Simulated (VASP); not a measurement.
# Zr3H (P6_3mc) in VASP: further runs

The runs below take Zr3H through single point, with PBE.

All numbers are computed with VASP 6.6.1; they aren't measurements. Logs are shortened: lines on timing, memory, paths and dates and some standing lists are left out, and cuts for length are marked.

### Step 1. The cell of the first run

Symmetry: P6_3mc, No. 186, hexagonal system. Conventional cell: a = 3.251 Å, b = 3.251 Å, c = 16.096 Å, α = 90.00°, β = 90.00°, γ = 120.00°. Within 2.7 Å of Zr (site symmetry 3m) lie 1 H at 2.07 Å. Within 2.7 Å of Zr (site symmetry 3m) lie 3 H at 2.05 Å. Zr (site symmetry 3m) has 12 Zr at 3.17 to 3.25 Å and 1 H at 3.42 Å within 4.2 Å. Within 2.7 Å of H (site symmetry 3m) lie 4 Zr at 2.05 to 2.07 Å.

### Step 2. Single point, PBE

INCAR reads:

```
PREC = Accurate ; ENCUT = 520
EDIFF = 1E-7 ; ISMEAR = 0
SIGMA = 0.2 ; LREAL = F
LASPH = T ; NELM = 100
ALGO = Normal ; ISIF = 2
LWAVE = F ; LCHARG = F
GGA = PE ; NBANDS = 47
```

KPOINTS reads:

```
regular mesh
0
Gamma
  6 6 1
```

POSCAR reads:

```
Zr3H
1.0
    3.2513514974      0.0000000000      0.0000000000
   -1.6256757487      2.8157529934      0.0000000000
    0.0000000000      0.0000000000     16.0955529756
Zr H
6 2
Direct
    0.3333333333      0.6666666667     -0.0061043988
    0.6666666667      0.3333333333      0.1733953021
    0.3333333333      0.6666666667      0.3351416964
    0.6666666667      0.3333333333      0.4938956012
    0.3333333333      0.6666666667      0.6733953021
    0.6666666667      0.3333333333      0.8351416964
    0.3333333333      0.6666666667      0.1225674004
    0.6666666667      0.3333333333      0.6225674004
```

Potentials or basis: VASP PAW PBE potentials, release 64 (Zr_sv, H).

Command:

```
> cat potpaw_PBE.64/Zr_sv/POTCAR potpaw_PBE.64/H/POTCAR > POTCAR
> mpirun -np 1 vasp_std > vasp.out
```

OUTCAR:

```text
PREC = Accurate
   ENCUT = 520
   EDIFF = 1E-7
   ISMEAR = 0
   LREAL = F
   LASPH = T
   NELM = 100
   ISIF = 2
   GGA = PE

 ion  position               nearest neighbor table
   1  0.333  0.667  0.994-   7 2.07   6 3.17   6 3.17   6 3.17   2 3.45   2 3.45   2 3.45
   2  0.667  0.333  0.173-   7 2.05   7 2.05   7 2.05   3 3.21   3 3.21   3 3.21   1 3.45   1 3.45
                             1 3.45
   3  0.333  0.667  0.335-   4 3.17   4 3.17   4 3.17   2 3.21   2 3.21   2 3.21
   4  0.667  0.333  0.494-   8 2.07   3 3.17   3 3.17   3 3.17   5 3.45   5 3.45   5 3.45
   5  0.333  0.667  0.673-   8 2.05   8 2.05   8 2.05   6 3.21   6 3.21   6 3.21   4 3.45   4 3.45
                             4 3.45
   6  0.667  0.333  0.835-   1 3.17   1 3.17   1 3.17   5 3.21   5 3.21   5 3.21
   7  0.333  0.667  0.123-   2 2.05   2 2.05   2 2.05   1 2.07
   8  0.667  0.333  0.623-   5 2.05   5 2.05   5 2.05   4 2.07

  LATTYP: Found a hexagonal cell.
 ALAT       =     3.2513514974
 C/A-ratio  =     4.9504192298

  Lattice vectors:

 A1 = (   3.2513514974,   0.0000000000,   0.0000000000)
 A2 = (  -1.6256757487,   2.8157529934,   0.0000000000)
 A3 = (   0.0000000000,   0.0000000000,  16.0955529756)

Analysis of symmetry for initial positions (statically):
=====================================================================
 Subroutine PRICEL returns:
 Original cell was already a primitive cell.

 Routine SETGRP: Setting up the symmetry group for a
 hexagonal supercell.

 Subroutine GETGRP returns: Found 12 space group operations
 (whereof  6 operations were pure point group operations)
 out of a pool of 24 trial point group operations.

The static configuration has the point symmetry C_3v.
 The point group associated with its full space group is C_6v.

Analysis of symmetry for dynamics (positions and initial velocities):
=====================================================================
 Subroutine PRICEL returns:
 Original cell was already a primitive cell.

 Routine SETGRP: Setting up the symmetry group for a
 hexagonal supercell.

 Subroutine GETGRP returns: Found 12 space group operations
 (whereof  6 operations were pure point group operations)
 out of a pool of 24 trial point group operations.

The dynamic configuration has the point symmetry C_3v.
 The point group associated with its full space group is C_6v.

 Subroutine INISYM returns: Found 12 space group operations
 (whereof  6 operations are pure point group operations),
 and found     1 'primitive' translations

----------------------------------------------------------------------------------------

                                     Primitive cell

  volume of cell :     147.3548

  direct lattice vectors                    reciprocal lattice vectors
     3.251351497  0.000000000  0.000000000     0.307564408  0.177572394  0.000000000
    -1.625675749  2.815752993  0.000000000     0.000000000  0.355144788  0.000000000
     0.000000000  0.000000000 16.095552976     0.000000000  0.000000000  0.062128962

  length of vectors
     3.251351497  3.251351497 16.095552976     0.355144788  0.355144788  0.062128962

  position of ions in fractional coordinates (direct lattice)
     0.333333333  0.666666667  0.993895601
     0.666666667  0.333333333  0.173395302
     0.333333333  0.666666667  0.335141696
     0.666666667  0.333333333  0.493895601
     0.333333333  0.666666667  0.673395302
     0.666666667  0.333333333  0.835141696
     0.333333333  0.666666667  0.122567400
     0.666666667  0.333333333  0.622567400

  ion indices of the primitive-cell ions
   primitive index   ion index
                 1           1
                 2           2
                 3           3
                 4           4
                 5           5
                 6           6
                 7           7
                 8           8

----------------------------------------------------------------------------------------

 KPOINTS: regular mesh

Automatic generation of k-mesh.
 Grid dimensions read from file:
 generate k-points for:    6    6    1

 Generating k-lattice:

  Cartesian coordinates                     Fractional coordinates (reciprocal lattice)
     0.051260735  0.029595399  0.000000000     0.166666667  0.000000000  0.000000000
     0.000000000  0.059190798  0.000000000     0.000000000  0.166666667  0.000000000
     0.000000000  0.000000000  0.062128962     0.000000000  0.000000000  1.000000000

  Length of vectors
     0.059190798  0.059190798  0.062128962

  Shift w.r.t. Gamma in fractional coordinates (k-lattice)
     0.000000000  0.000000000  0.000000000

 Subroutine IBZKPT returns following result:
 ===========================================

 Found      7 irreducible k-points:

 Following reciprocal coordinates:
            Coordinates               Weight
  0.000000  0.000000  0.000000      1.000000
  0.166667  0.000000  0.000000      6.000000
  0.333333  0.000000  0.000000      6.000000
  0.500000  0.000000  0.000000      3.000000
  0.166667  0.166667  0.000000      6.000000
  0.333333  0.166667  0.000000     12.000000
  0.333333  0.333333  0.000000      2.000000
   k-points           NKPTS =      7   k-points in BZ     NKDIM =      7   number of bands    NBANDS=     47
   number of dos      NEDOS =    301   number of ions     NIONS =      8
   total plane-waves  NPLWV =  69120
   dimension x,y,z NGX =    24 NGY =   24 NGZ =  120
   dimension x,y,z NGXF=    48 NGYF=   48 NGZF=  240
   ions per type =               6   2
   NGX,Y,Z   is equivalent  to a cutoff of  12.27, 12.27, 12.39 a.u.
   NGXF,Y,Z  is equivalent  to a cutoff of  24.54, 24.54, 24.79 a.u.
 SYSTEM =  unknown system
   PREC   = accura    normal or accurate (medium, high low for compatibility)
   ISTART =      0    job   : 0-new  1-cont  2-samecut
   ICHARG =      2    charge: 1-file 2-atom 10-const
   ISPIN  =      1    spin polarized calculation?
   LNONCOLLINEAR =      F non collinear calculations
   LSORBIT =      F    spin-orbit coupling
   LASPH  =      T    aspherical Exc in radial PAW
   ENCUT  =  520.0 eV  38.22 Ry    6.18 a.u.   6.05  6.05 29.93*2*pi/ulx,y,z
   NELM   =    100;   NELMIN=  2; NELMDL= -5     # of ELM steps
   EDIFF  = 0.1E-06   stopping-criterion for ELM
   LREAL  =      F    real-space projection
   EDIFFG = 0.1E-05   stopping-criterion for IOM
   NSW    =      0    number of steps for IOM
   IBRION =     -1    ionic relax: 0-MD 1-quasi-New 2-CG
   NFREE  =      0    steps in history (QN), initial steepest desc. (CG)
   ISIF   =      2    stress and relaxation
   ISYM   =      2    0-nonsym 1-usesym 2-fastsym
   POTIM  = 0.5000    time-step for ionic-motion
   TEBEG  =    0.0;   TEEND  =   0.0 temperature during run
   PSTRESS=    0.0 pullay stress
   NELECT =      74.0000    total number of electrons
   NUPDOWN=      -1.0000    fix difference up-down
   EMIN   =  10.00;   EMAX   =-10.00  energy-range for DOS
   EFERMI =   0.00;   METHOD = LEGACY
   ISMEAR =     0;   SIGMA  =   0.20  broadening in eV -4-tet -1-fermi 0-gaus
   EFERMI_NEDOS =   21; number of points for ismear=-14 and -15
   IALGO  =     38    algorithm
   IMIX   =      4    mixing-type and parameters
     AMIX     =   0.40;   BMIX     =  1.00
     AMIX_MAG =   1.60;   BMIX_MAG =  1.00
  volume/ion in A,a.u.               =      18.42       124.30
  Fermi-wavevector in a.u.,A,eV,Ry     =   1.301260  2.459024 23.038426  1.693277
  Thomas-Fermi vector in A             =   2.432405
   LORBIT       =      0    0 simple, 1 ext, 2 COOP (PROOUT), +10 PAW based schemes
   GGA     = PE    functional components
   LHFCALC =     F    Hartree Fock is set to
   AEXX    =    0.0000 exact exchange contribution
   IVDW    =     0    specifies the selected vdW correction
   LEPSILON=     F    determine dielectric tensor
   LRPA    =     F    only Hartree local field effects (RPA)
 non-spin polarized calculation
 Gauss-broadening in eV      SIGMA  =   0.20
  energy-cutoff  :      520.00
  volume of cell :      147.35
 maximum number of plane-waves:      4032
   NGX = 13   NGY = 13   NGZ = 59

 number of electron      74.0000003 magnetization

 Free energy of the ion-electron system (eV)
  ---------------------------------------------------
  ext. energy  EPLUGINS =         0.00000000
  ---------------------------------------------------
  free energy    TOTEN  =       -58.96380247 eV

  energy without entropy =      -58.74739426  energy(sigma->0) =      -58.85559836

 E-fermi :   8.5677     XC(G=0): -10.9901

 val. band max:        8.5658501618   @ k =   0.3333   0.1667   0.0000
 cond. band min:       8.5738957131   @ k =   0.1667   0.0000   0.0000
 fundamental gap:      0.0080455513
 Fermi energy:         8.5676532988

 k-point     1 :       0.0000    0.0000    0.0000
  band No.  band energies     occupation
      1     -40.3086      2.00000
      2     -40.2941      2.00000
      3     -40.2733      2.00000
      4     -40.2539      2.00000
      5     -40.1518      2.00000
      6     -40.1467      2.00000
[... 39 lines left out ...]
     46       9.7010      0.00000
     47       9.9626      0.00000

 k-point     2 :       0.1667    0.0000    0.0000
  band No.  band energies     occupation
      1     -40.2837      2.00000
      2     -40.2725      2.00000
      3     -40.2504      2.00000
      4     -40.2353      2.00000
      5     -40.1361      2.00000
      6     -40.1322      2.00000
[... 39 lines left out ...]
     46      10.0887      0.00000
     47      10.1284      0.00000

 k-point     3 :       0.3333    0.0000    0.0000
  band No.  band energies     occupation
      1     -40.2325      2.00000
      2     -40.2281      2.00000
      3     -40.2037      2.00000
      4     -40.1980      2.00000
      5     -40.1055      2.00000
      6     -40.1041      2.00000
[... 189 lines left out ...]
     46      11.0776      0.00000
     47      11.3942      0.00000

 k-point     7 :       0.3333    0.3333    0.0000
  band No.  band energies     occupation
      1     -40.1934      2.00000
      2     -40.1934      2.00000
      3     -40.1688      2.00000
      4     -40.1688      2.00000
      5     -40.0838      2.00000
      6     -40.0838      2.00000
[... 39 lines left out ...]
     46      10.9219      0.00000
     47      11.4016      0.00000

------------------------ aborting loop because EDIFF is reached ----------------------------------------

  FORCE on cell =-STRESS in cart. coord.  units (eV):
  Direction    XX          YY          ZZ          XY          YZ          ZX
  --------------------------------------------------------------------------------------
  -------------------------------------------------------------------------------------
  Total       -0.0007097     -0.0007097     -0.1442034      0.0000000      0.0000000      0.0000000
  in kB       -0.0077169     -0.0077169     -1.5679120      0.0000000      0.0000000      0.0000000
  external PRESSURE =      -0.5277819 kB  Pullay stress =       0.0000000 kB

 VOLUME and BASIS-vectors are now :
 -----------------------------------------------------------------------------
  energy-cutoff  :      520.00
  volume of cell :      147.35
      direct lattice vectors                 reciprocal lattice vectors
     3.251351497  0.000000000  0.000000000     0.307564408  0.177572394  0.000000000
    -1.625675749  2.815752993  0.000000000     0.000000000  0.355144788  0.000000000
     0.000000000  0.000000000 16.095552976     0.000000000  0.000000000  0.062128962

 POSITION                                       TOTAL-FORCE (eV/Angst)
 -----------------------------------------------------------------------------------
     -0.00000      1.87717     15.99730        -0.000000      0.000000      0.024529
      1.62568      0.93858      2.79089         0.000000      0.000000      0.025479
     -0.00000      1.87717      5.39429        -0.000000      0.000000      0.008138
      1.62568      0.93858      7.94952         0.000000     -0.000000      0.024529
     -0.00000      1.87717     10.83867        -0.000000     -0.000000      0.025479
      1.62568      0.93858     13.44207         0.000000      0.000000      0.008138
     -0.00000      1.87717      1.97279        -0.000000      0.000000     -0.058146
      1.62568      0.93858     10.02057        -0.000000      0.000000     -0.058146
 -----------------------------------------------------------------------------------
    total drift:                               -0.000001      0.000000     -0.000039

  FREE ENERGIE OF THE ION-ELECTRON SYSTEM (eV)
  ---------------------------------------------------
  free  energy   TOTEN  =       -58.9638024656 eV

  energy  without entropy=      -58.7473942628  energy(sigma->0) =      -58.85559836
```

Run time: 59 s. Hardware: 1 thread of Intel Xeon Platinum 8488C (Sapphire Rapids), shared host; peak memory 0.25 GiB.

What came out:

* Free energy: -58.9638 eV
* Pressure: -0.1 GPa
* Largest force: 0.058 eV/Å
* Band gap on the k mesh: zero (bands 37 and 38 overlap by 1.33 eV)

Forces on the atoms (eV/Å):
```
Zr   0.000  0.000  0.025
Zr   0.000  0.000  0.025
Zr   0.000  0.000  0.008
Zr   0.000  0.000  0.025
Zr   0.000  0.000  0.025
Zr   0.000  0.000  0.008
H    0.000  0.000 -0.058
H    0.000  0.000 -0.058
```

Caveat: the k points lie up to 0.39 Å⁻¹ apart, too coarse for converged energies and pressures of a metal.

[end of part 1 of 2]
